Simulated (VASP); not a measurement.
Runs of VASP 6.6.1 on PbSe. The structure is that of space group Cmcm (No. 63), or close to it. The cells are those of the table. 

```tsv
cell	gap on the mesh (eV)	pressure (GPa)	largest force (eV/Å)
a = 6.552, b = 6.552, c = 4.450 Å, angles 90.0, 90.0, 142.0°, 4 atoms	(b)	-3.1	0.15
a = 6.603, b = 6.603, c = 4.450 Å, angles 90.0, 90.0, 142.7°, 4 atoms	0.70	-3.0	0.21
a = 6.476, b = 6.476, c = 4.450 Å, angles 90.0, 90.0, 140.9°, 4 atoms	(a)	-3.2	0.04
a = 6.426, b = 6.426, c = 4.450 Å, angles 90.0, 90.0, 140.2°, 4 atoms	1.07	-3.1	0.11
```

Alike in all rows: task single point; level LDA; potentials or basis VASP PAW LDA potentials, release 64 (Pb_d, Se); no spin polarisation; k mesh 8 × 8 × 6; cutoff (eV) 520; smearing gaussian 0.05 eV.

Question: Fill in the values left out.

Answer: (a) 1.01; (b) 0.85.

Caveats: the cell stands under tension; spin-orbit coupling is left out, which moves the levels of the heavy elements.

A k mesh can miss the band edges, and the runs leave out spin-orbit coupling on Pb, Se.

Timing: 4 timed runs behind this (LDA single point; inputs of 4 atoms) took 2 to 2.9 min of wall time each, on one MPI rank of Intel Xeon 6975P-C (Granite Rapids). Launch command: `mpirun -np 1 vasp_std > vasp.out`. The hosts were shared with other jobs, which can slow a run.
